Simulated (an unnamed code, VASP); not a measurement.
HfO2 in VASP and in the unnamed code

INCAR

```
  PREC = Accurate
  ENCUT = 520
  EDIFF = 1E-7
  ISMEAR = 0
  SIGMA = 0.01
  LREAL = False
  LASPH = True
  NELM = 60
  ALGO = Normal
  ISIF = 2
  LWAVE = False
  LCHARG = True
  LDIPOL = True
  IDIPOL = 3
  DIPOL = 0.5 0.5 0.303
  GGA = PE
  LELF = True
  LVHAR = True
  LVACPOTAV = True
  NBANDS = 18
```

The input KPOINTS:

```
regular mesh
0
Gamma
  12 12 1
```

Contents of POSCAR:

```
HfO2
1.0
    3.0960359904      0.0000000000      0.0000000000
   -1.5480179952      2.6812458187      0.0000000000
    0.0000000000      0.0000000000     29.6840926408
Hf O
1 2
Direct
    0.3333333333      0.6666666667      0.3031926934
    0.6666666667      0.3333333333      0.3420346237
    0.6666666667      0.3333333333      0.2643507632
```

Input for the unnamed code:

```yaml
crystal:
  lattice:
    - [3.0960359904, 0.0, 0.0]
    - [-1.5480179952, 2.6812458187, 0.0]
    - [0.0, 0.0, 29.6840926408]
  atoms:
    - { symbol: Hf, position: [0.3333333333, 0.6666666667, 0.3031926934] }
    - { symbol: O, position: [0.6666666667, 0.3333333333, 0.3420346237] }
    - { symbol: O, position: [0.6666666667, 0.3333333333, 0.2643507632] }
  periodic: [true, true, false]
kpoints:
  mp_grid: { grid: [12, 12, 1] }
hamiltonian:
  xc: pbe
scf:
  occupations: { method: fixed }
output:
  optics: { e_range: [0, 14], de: 0.05, sigma: 0.1, bands: auto }
```

Alike in both runs: task single point; functional PBE; k mesh 12 × 12 × 1; no spin polarisation.

|  | VASP | unnamed code |
| --- | --- | --- |
| version | VASP 6.6.1 | unnamed code |
| potentials or method | VASP PAW PBE potentials, release 64 (Hf_pv, O) | plane waves, PAW |
| plane-wave cutoff (eV) | 520 | 420 |
| occupations | gaussian, width 0.01 eV | fixed |
| valence electrons in the cell | 22 | 38 |

The unnamed code gave:

```
gap on the k mesh at the Fermi level (eV) : 2.06
```

Problem. Which values does VASP return?

Solution. gap on the k mesh at the Fermi level (eV): 2.02.

VASP's potentials hold 22 valence electrons a cell and the unnamed code's 38, so a difference there can come from the potentials and not from the codes.

Neither program's run includes spin-orbit coupling.

How long it took:

- unnamed code: 68 s of wall time on 4 threads of an Arm Neoverse V2, started by `dft run input.yaml --threads 4 --pin off --max-ram 5529MiB --backend cpu --events-out ev --progress --plain --runs-dir out`.

Each run was timed once on a shared host, so it is rough. A time includes anything else that the run computed. The unnamed code was a development build.
